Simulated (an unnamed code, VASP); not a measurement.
WSeS in VASP and in the unnamed code

File INCAR:

```
PREC = Accurate
ENCUT = 400
EDIFF = 1E-6
ISMEAR = 0
SIGMA = 0.04
LREAL = F
LASPH = T
NELM = 120
ALGO = Normal
ISIF = 2
LWAVE = F
LCHARG = F
LDIPOL = T
IDIPOL = 3
DIPOL = 0.5 0.5 0.631
GGA = PS
NBANDS = 20
GGA_COMPAT = F
NELMDL = -8
```

KPOINTS

```
Automatic mesh
0
Gamma
  12 12 1
```

Contents of POSCAR:

```
WSeS
1.0
    3.1764524158      0.0000000000      0.0000000000
   -1.5882262079      2.7508884860      0.0000000000
    0.0000000000      0.0000000000     24.9400000000
S W Se
1 1 1
Direct
    0.0000000000      0.0000000000      0.5669601691
    0.3333333333      0.6666666667      0.6289096008
    0.0000000000      0.0000000000      0.6978095027
```

Input for the unnamed code:

```yaml
crystal:
  lattice:
    - [3.1764524158, 0.0, 0.0]
    - [-1.5882262079, 2.750888486, 0.0]
    - [0.0, 0.0, 24.94]
  atoms:
    - { symbol: S, position: [0.0, 0.0, 0.5669601691] }
    - { symbol: W, position: [0.3333333333, 0.6666666667, 0.6289096008] }
    - { symbol: Se, position: [0.0, 0.0, 0.6978095027] }
basis:
  ecutwfc: 420
kpoints:
  mp_grid: { grid: [12, 12, 1] }
hamiltonian:
  xc: pbesol
  pseudopotentials: { kind: paw, paw: { folder: soft_1 } }
scf:
  occupations: { method: gaussian, width: 0.04 }
  n_extra_bands: 7
  max_iter: 160
output:
  forces: true
  eigenvalues: true
  write_density: true
  write_potential: true
  elf: true
  volumetric_format: npy
efield:
  axis: 3
  dipole_correction: true
```

Alike in both runs: task single point; functional PBEsol; k mesh 12 × 12 × 1; occupations gaussian, width 0.04 eV; no spin polarisation.

```csv
,VASP,unnamed code
version,VASP 6.6.1,unnamed code
potentials or method,"VASP PAW PBE potentials, release 64 (S, W_sv, Se), cutoff 400 eV","scalar-relativistic, plane waves, PAW"
valence electrons in the cell,26,36
```

|  | VASP | unnamed code | unnamed code less VASP |
| --- | --- | --- | --- |
| gap on the k mesh at the Fermi level (eV) | 1.77 | 1.77 | -0.001 |
| least direct gap on the mesh (eV) | 1.97 | 1.97 | +0.001 |
| rms of the force components (eV/Å) | 0.025 | 0.002 | -0.0222 |

VASP's potentials were made for PBE, not for PBEsol, and the unnamed code warns of the same on its side. Atom by atom the forces differ by 0.027 eV/Å (rms over components). The functional is the same, so the differences come from potentials, cutoffs and numerics. VASP's potentials hold 26 valence electrons a cell and the unnamed code's 36, so a difference there can come from the potentials and not from the codes. The unnamed code's warnings: xc potential rough in thin density.

Neither program's run includes spin-orbit coupling.

Run times:

- unnamed code: 4.7 s of wall time on 2 threads of an Intel Xeon 6975P-C (Granite Rapids), started by `dft run input.yaml --threads 2 --pin off --max-ram 5120MiB --backend cpu --events-out ev --progress --plain --runs-dir out`.

Each run was timed once on a shared host, so it is rough. A time includes anything else that the run computed. The unnamed code was a development build. These times show the scale of the cost.
